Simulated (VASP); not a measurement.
# TiAl3 (I4/mmm) in VASP: single point with r2SCAN+rVV10

Aim: the single point of TiAl3 with r2SCAN+rVV10.

Program: VASP 6.6.1. These are calculated values, not measurements. Logs are shortened: lines on timing, memory, paths and dates and some standing lists are left out, and cuts for length are marked.

### Step 1. The cell of the first run

Symmetry: I4/mmm, No. 139, tetragonal system. Conventional cell: a = 3.822 Å, b = 3.822 Å, c = 8.561 Å, α = 90.00°, β = 90.00°, γ = 90.00°. Ti (site symmetry 4/mmm) has 12 Al at 2.70 to 2.87 Å within 3.6 Å. Within 3.6 Å of Al (site symmetry 4/mmm) lie 4 Ti at 2.70 Å and 8 Al at 2.87 Å. Al (site symmetry -4m2) has 8 Al at 2.70 to 2.87 Å and 4 Ti at 2.87 Å within 3.6 Å.

### Step 2. Single point, r2SCAN+rVV10

Input file POSCAR:

```
TiAl3
1.0
   -1.9111067713      1.9111067713      4.2806687947
    1.9111067713     -1.9111067713      4.2806687947
    1.9111067713      1.9111067713     -4.2806687947
Ti Al
1 3
Direct
    0.0000000000      0.0000000000      0.0000000000
    0.5000000000      0.5000000000      0.0000000000
    0.7500000000      0.2500000000      0.5000000000
    0.2500000000      0.7500000000      0.5000000000
```

Input file INCAR.step1:

```
SYSTEM = TiAl3
PREC = Accurate
ENCUT = 550
ISMEAR = 0
SIGMA = 0.1
LREAL = .False.
LASPH = .True.
NELM = 120
NBANDS = 18
GGA = PE
ALGO = Normal
EDIFF = 1E-5
LWAVE = .True.
LCHARG = .False.
GGA_COMPAT = .False.
```

Input file INCAR.step2:

```
SYSTEM = TiAl3
PREC = Accurate
ENCUT = 550
EDIFF = 1E-6
ISMEAR = 0
SIGMA = 0.1
LREAL = .False.
LASPH = .True.
NELM = 120
ALGO = Normal
ISIF = 2
LWAVE = .False.
LCHARG = .True.
METAGGA = R2SCAN
LMIXTAU = .True.
LUSE_VDW = .True.
IVDW_NL = 2
BPARAM = 11.95
CPARAM = 0.0093
LELF = .True.
LVHAR = .True.
NBANDS = 18
ISTART = 1
GGA_COMPAT = .False.
```

Input file KPOINTS:

```
Automatic mesh
0
Gamma
  6 6 6
  0 0 0
```

Potentials or basis: VASP PAW PBE potentials, release 64 (Ti_sv, Al).

Run with:

```sh
cat potpaw_PBE.64/Ti_sv/POTCAR potpaw_PBE.64/Al/POTCAR > POTCAR
cp INCAR.step1 INCAR
mpirun -np 1 vasp_std > vasp.out
cp INCAR.step2 INCAR
mpirun -np 1 vasp_std > vasp.out
```

OUTCAR:

```text
SYSTEM = TiAl3
   PREC = Accurate
   ENCUT = 550
   EDIFF = 1E-6
   ISMEAR = 0
   LREAL = .False.
   LASPH = .True.
   NELM = 120
   ISIF = 2
   METAGGA = R2SCAN
   IVDW_NL = 2
   BPARAM = 11.95
   ISTART = 1

 ion  position               nearest neighbor table
   1  0.000  0.000  0.000-   2 2.70   2 2.70   2 2.70   2 2.70   4 2.87   3 2.87   4 2.87   4 2.87
                             3 2.87   3 2.87   4 2.87   3 2.87
   2  0.500  0.500  0.000-   1 2.70   1 2.70   1 2.70   1 2.70   4 2.87   3 2.87   4 2.87   3 2.87
                             4 2.87   4 2.87   3 2.87   3 2.87
   3  0.750  0.250  0.500-   4 2.70   4 2.70   4 2.70   4 2.70   2 2.87   1 2.87   2 2.87   1 2.87
                             2 2.87   2 2.87   1 2.87   1 2.87
   4  0.250  0.750  0.500-   3 2.70   3 2.70   3 2.70   3 2.70   2 2.87   1 2.87   2 2.87   2 2.87
                             1 2.87   1 2.87   2 2.87   1 2.87

  LATTYP: Found a body centered tetragonal cell.
 ALAT       =     3.8222135426
 C/A-ratio  =     2.2398899208

  Lattice vectors:

 A1 = (  -1.9111067713,   1.9111067713,   4.2806687947)
 A2 = (   1.9111067713,  -1.9111067713,   4.2806687947)
 A3 = (   1.9111067713,   1.9111067713,  -4.2806687947)

Analysis of symmetry for initial positions (statically):
=====================================================================
 Subroutine PRICEL returns:
 Original cell was already a primitive cell.

 Routine SETGRP: Setting up the symmetry group for a
 body centered tetragonal supercell.

 Subroutine GETGRP returns: Found 16 space group operations
 (whereof 16 operations were pure point group operations)
 out of a pool of 16 trial point group operations.

The static configuration has the point symmetry D_4h.

Analysis of symmetry for dynamics (positions and initial velocities):
=====================================================================
 Subroutine PRICEL returns:
 Original cell was already a primitive cell.

 Routine SETGRP: Setting up the symmetry group for a
 body centered tetragonal supercell.

 Subroutine GETGRP returns: Found 16 space group operations
 (whereof 16 operations were pure point group operations)
 out of a pool of 16 trial point group operations.

The dynamic configuration has the point symmetry D_4h.

 Subroutine INISYM returns: Found 16 space group operations
 (whereof 16 operations are pure point group operations),
 and found     1 'primitive' translations

----------------------------------------------------------------------------------------

                                     Primitive cell

  volume of cell :      62.5376

  direct lattice vectors                    reciprocal lattice vectors
    -1.911106771  1.911106771  4.280668795     0.000000000  0.261628501  0.116804178
     1.911106771 -1.911106771  4.280668795     0.261628501  0.000000000  0.116804178
     1.911106771  1.911106771 -4.280668795     0.261628501  0.261628501  0.000000000

  length of vectors
     5.062487878  5.062487878  5.062487878     0.286518217  0.286518217  0.369998575

  position of ions in fractional coordinates (direct lattice)
     0.000000000  0.000000000  0.000000000
     0.500000000  0.500000000  0.000000000
     0.750000000  0.250000000  0.500000000
     0.250000000  0.750000000  0.500000000

  ion indices of the primitive-cell ions
   primitive index   ion index
                 1           1
                 2           2
                 3           3
                 4           4

----------------------------------------------------------------------------------------

 KPOINTS: Automatic mesh

Automatic generation of k-mesh.
 Grid dimensions read from file:
 generate k-points for:    6    6    6

 Generating k-lattice:

  Cartesian coordinates                     Fractional coordinates (reciprocal lattice)
     0.000000000  0.043604750  0.019467363     0.166666667  0.000000000  0.000000000
     0.043604750  0.000000000  0.019467363     0.000000000  0.166666667  0.000000000
     0.043604750  0.043604750  0.000000000     0.000000000  0.000000000  0.166666667

  Length of vectors
     0.047753036  0.047753036  0.061666429

  Shift w.r.t. Gamma in fractional coordinates (k-lattice)
     0.000000000  0.000000000  0.000000000

 Subroutine IBZKPT returns following result:
 ===========================================

 Found     30 irreducible k-points:

 Following reciprocal coordinates:
            Coordinates               Weight
  0.000000  0.000000  0.000000      1.000000
  0.166667 -0.000000  0.000000      8.000000
  0.333333 -0.000000  0.000000      8.000000
  0.500000 -0.000000  0.000000      4.000000
  0.166667  0.166667  0.000000      8.000000
  0.333333  0.166667  0.000000     16.000000
[... 16 lines left out ...]
 -0.333333 -0.333333  0.166667      8.000000
 -0.166667 -0.333333  0.166667      8.000000
 [... further k-points ...]
   k-points           NKPTS =     30   k-points in BZ     NKDIM =     30   number of bands    NBANDS=     18
   number of dos      NEDOS =    301   number of ions     NIONS =      4
   total plane-waves  NPLWV =  64000
   dimension x,y,z NGX =    40 NGY =   40 NGZ =   40
   dimension x,y,z NGXF=    80 NGYF=   80 NGZF=   80
   ions per type =               1   3
   NGX,Y,Z   is equivalent  to a cutoff of  13.14, 13.14, 13.14 a.u.
   NGXF,Y,Z  is equivalent  to a cutoff of  26.27, 26.27, 26.27 a.u.
 SYSTEM =  TiAl3
   PREC   = accura    normal or accurate (medium, high low for compatibility)
   ISTART =      1    job   : 0-new  1-cont  2-samecut
   ICHARG =      0    charge: 1-file 2-atom 10-const
   ISPIN  =      1    spin polarized calculation?
   LNONCOLLINEAR =      F non collinear calculations
   LSORBIT =      F    spin-orbit coupling
   LASPH  =      T    aspherical Exc in radial PAW
   ENCUT  =  550.0 eV  40.42 Ry    6.36 a.u.   9.68  9.68  9.68*2*pi/ulx,y,z
   NELM   =    120;   NELMIN=  2; NELMDL=  0     # of ELM steps
   EDIFF  = 0.1E-05   stopping-criterion for ELM
   LREAL  =      F    real-space projection
   EDIFFG = 0.1E-04   stopping-criterion for IOM
   NSW    =      0    number of steps for IOM
   IBRION =     -1    ionic relax: 0-MD 1-quasi-New 2-CG
   NFREE  =      0    steps in history (QN), initial steepest desc. (CG)
   ISIF   =      2    stress and relaxation
   ISYM   =      2    0-nonsym 1-usesym 2-fastsym
   POTIM  = 0.5000    time-step for ionic-motion
   TEBEG  =    0.0;   TEEND  =   0.0 temperature during run
   PSTRESS=    0.0 pullay stress
   NELECT =      21.0000    total number of electrons
   NUPDOWN=      -1.0000    fix difference up-down
   EMIN   =  10.00;   EMAX   =-10.00  energy-range for DOS
   EFERMI =   0.00;   METHOD = LEGACY
   ISMEAR =     0;   SIGMA  =   0.10  broadening in eV -4-tet -1-fermi 0-gaus
   EFERMI_NEDOS =   21; number of points for ismear=-14 and -15
   IALGO  =     38    algorithm
   IMIX   =      4    mixing-type and parameters
     AMIX     =   0.40;   BMIX     =  1.00
     AMIX_MAG =   1.60;   BMIX_MAG =  1.00
  volume/ion in A,a.u.               =      15.63       105.51
  Fermi-wavevector in a.u.,A,eV,Ry     =   1.137891  2.150303 17.616776  1.294796
  Thomas-Fermi vector in A             =   2.274596
   LORBIT       =      0    0 simple, 1 ext, 2 COOP (PROOUT), +10 PAW based schemes
   METAGGA = R2SCAN    functional components
   LHFCALC =     F    Hartree Fock is set to
   AEXX    =    0.0000 exact exchange contribution
   IVDW_NL    =     2    kernel type
   BPARAM     =11.9500
   IVDW    =     0    specifies the selected vdW correction
   LEPSILON=     F    determine dielectric tensor
   LRPA    =     F    only Hartree local field effects (RPA)
 non-spin polarized calculation
 Gauss-broadening in eV      SIGMA  =   0.10
  energy-cutoff  :      550.00
  volume of cell :       62.54
 maximum number of plane-waves:      1865
   NGX = 19   NGY = 19   NGZ = 19

 number of electron      20.9999999 magnetization

 Free energy of the ion-electron system (eV)
  ---------------------------------------------------
  ext. energy  EPLUGINS =         0.00000000
  ---------------------------------------------------
  free energy    TOTEN  =       -34.44047819 eV

  energy without entropy =      -34.43334333  energy(sigma->0) =      -34.43691076

 E-fermi :   8.3633     XC(G=0): -11.5689

 val. band max:        8.3505202203   @ k =   0.3333  -0.0000   0.0000
 cond. band min:       8.4031721853   @ k =  -0.3333  -0.3333   0.1667
 fundamental gap:      0.0526519650
 Fermi energy:         8.3633345257

 k-point     1 :       0.0000    0.0000    0.0000
  band No.  band energies     occupation
      1     -50.4498      2.00000
      2     -25.7283      2.00000
      3     -25.7283      2.00000
      4     -25.6406      2.00000
      5      -2.3938      2.00000
      6       5.3799      2.00000
[... 10 lines left out ...]
     17      12.4350      0.00000
     18      12.4563      0.00000

 k-point     2 :       0.1667   -0.0000    0.0000
  band No.  band energies     occupation
      1     -50.4495      2.00000
      2     -25.7359      2.00000
      3     -25.7278      2.00000
      4     -25.6402      2.00000
      5      -2.0280      2.00000
      6       4.4078      2.00000
[... 10 lines left out ...]
     17      12.6188      0.00000
     18      14.0573      0.00000

 k-point     3 :       0.3333   -0.0000    0.0000
  band No.  band energies     occupation
      1     -50.4487      2.00000
      2     -25.7512      2.00000
      3     -25.7267      2.00000
      4     -25.6395      2.00000
      5      -0.9610      2.00000
      6       2.8252      2.00000
[... 10 lines left out ...]
     17      13.4858      0.00000
     18      14.0608      0.00000

 k-point     4 :       0.5000   -0.0000    0.0000
  band No.  band energies     occupation
      1     -50.4484      2.00000
      2     -25.7588      2.00000
      3     -25.7262      2.00000
      4     -25.6392      2.00000
      5       0.5417      2.00000
      6       0.9277      2.00000
[... 10 lines left out ...]
     17      13.2857      0.00000
     18      14.6061      0.00000

 k-point     5 :       0.1667    0.1667    0.0000
  band No.  band energies     occupation
      1     -50.4491      2.00000
      2     -25.7358      2.00000
      3     -25.7349      2.00000
      4     -25.6401      2.00000
      5      -1.5518      2.00000
      6       3.6564      2.00000
[... 10 lines left out ...]
     17      13.4733      0.00000
     18      14.2389      0.00000

 k-point     6 :       0.3333    0.1667    0.0000
  band No.  band energies     occupation
      1     -50.4484      2.00000
      2     -25.7503      2.00000
      3     -25.7340      2.00000
      4     -25.6392      2.00000
      5      -0.4022      2.00000
      6       2.6848      2.00000
[... 307 lines left out ...]
 k-point    21 :      -0.3333    0.5000    0.1667
  band No.  band energies     occupation
      1     -50.4484      2.00000
      2     -25.7504      2.00000
      3     -25.7341      2.00000
      4     -25.6398      2.00000
      5       0.3784      2.00000
      6       1.8050      2.00000
[... 10 lines left out ...]
     17      13.9765      0.00000
     18      14.6447      0.00000

 k-point    22 :      -0.1667    0.5000    0.1667
  band No.  band energies     occupation
      1     -50.4487      2.00000
      2     -25.7513      2.00000
      3     -25.7268      2.00000
      4     -25.6404      2.00000
      5      -0.3145      2.00000
      6       2.0390      2.00000
[... 10 lines left out ...]
     17      13.6287      0.00000
     18      15.2036      0.00000

 k-point    23 :      -0.3333   -0.3333    0.1667
  band No.  band energies     occupation
      1     -50.4491      2.00000
      2     -25.7358      2.00000
      3     -25.7351      2.00000
      4     -25.6414      2.00000
      5      -0.8808      2.00000
      6       1.9490      2.00000
[... 10 lines left out ...]
     17      14.5056      0.00000
     18      14.7829      0.00000

 k-point    24 :      -0.1667   -0.3333    0.1667
  band No.  band energies     occupation
      1     -50.4494      2.00000
      2     -25.7361      2.00000
      3     -25.7279      2.00000
      4     -25.6415      2.00000
      5      -1.5605      2.00000
      6       2.5575      2.00000
[... 10 lines left out ...]
     17      13.7877      0.00000
     18      14.1425      0.00000

 [... further k-points ...]
[... 5 lines left out ...]
  --------------------------------------------------------------------------------------
  -------------------------------------------------------------------------------------
  Total       -0.1858939     -0.1858939     -0.1395828      0.0000000      0.0000000      0.0000000
  in kB       -4.7624903     -4.7624903     -3.5760293      0.0000000      0.0000000      0.0000000
  external PRESSURE =      -4.3670033 kB  Pullay stress =       0.0000000 kB

 VOLUME and BASIS-vectors are now :
 -----------------------------------------------------------------------------
  energy-cutoff  :      550.00
  volume of cell :       62.54
      direct lattice vectors                 reciprocal lattice vectors
    -1.911106771  1.911106771  4.280668795     0.000000000  0.261628501  0.116804178
     1.911106771 -1.911106771  4.280668795     0.261628501  0.000000000  0.116804178
     1.911106771  1.911106771 -4.280668795     0.261628501  0.261628501  0.000000000

 POSITION                                       TOTAL-FORCE (eV/Angst)
 -----------------------------------------------------------------------------------
      0.00000      0.00000      0.00000         0.000000     -0.000000      0.000000
      0.00000      0.00000      4.28067         0.000000     -0.000000      0.000000
      0.00000      1.91111      2.14033         0.000000      0.000000     -0.000000
      1.91111      0.00000      2.14033        -0.000000     -0.000000      0.000000
 -----------------------------------------------------------------------------------
    total drift:                               -0.000000     -0.000000      0.000000

  FREE ENERGIE OF THE ION-ELECTRON SYSTEM (eV)
  ---------------------------------------------------
  free  energy   TOTEN  =       -34.4404781917 eV

  energy  without entropy=      -34.4333433276  energy(sigma->0) =      -34.43691076
```

Run time: 5.4 min. Hardware: 1 thread of Intel Xeon 8481C, shared host; peak memory 0.51 GiB.

What came out:

```
Free energy            : -34.4405 eV
Pressure               : -0.4 GPa
Band gap on the k mesh : zero (an odd number of electrons rules out a gap without spin polarisation)
```

Levels at points of the mesh, in eV from the Fermi level:
| k point | band 8 | band 9 | band 10 | band 11 | band 12 | band 13 | band 14 | band 15 |
| --- | --- | --- | --- | --- | --- | --- | --- | --- |
| (0.00, 0.00, 0.00) | -1.49 | -1.32 | -1.32 | 0.85 | 1.74 | 1.74 | 2.18 | 2.88 |
| (0.50, 0.00, 0.00) | -3.16 | -1.17 | -0.27 | 0.56 | 2.05 | 2.15 | 2.91 | 3.30 |
| (0.50, 0.50, 0.00) | -4.13 | -3.04 | -2.36 | -1.07 | 1.94 | 2.22 | 2.76 | 2.98 |
| (0.50, 0.50, 0.50) | -1.06 | -1.06 | -0.28 | 0.77 | 0.77 | 0.98 | 3.21 | 5.27 |

Caveat: the PAW data sets were made with another functional, which shifts forces and pressure a little.

The gap in the log of VASP goes by the Fermi energy; the results here count the filled bands.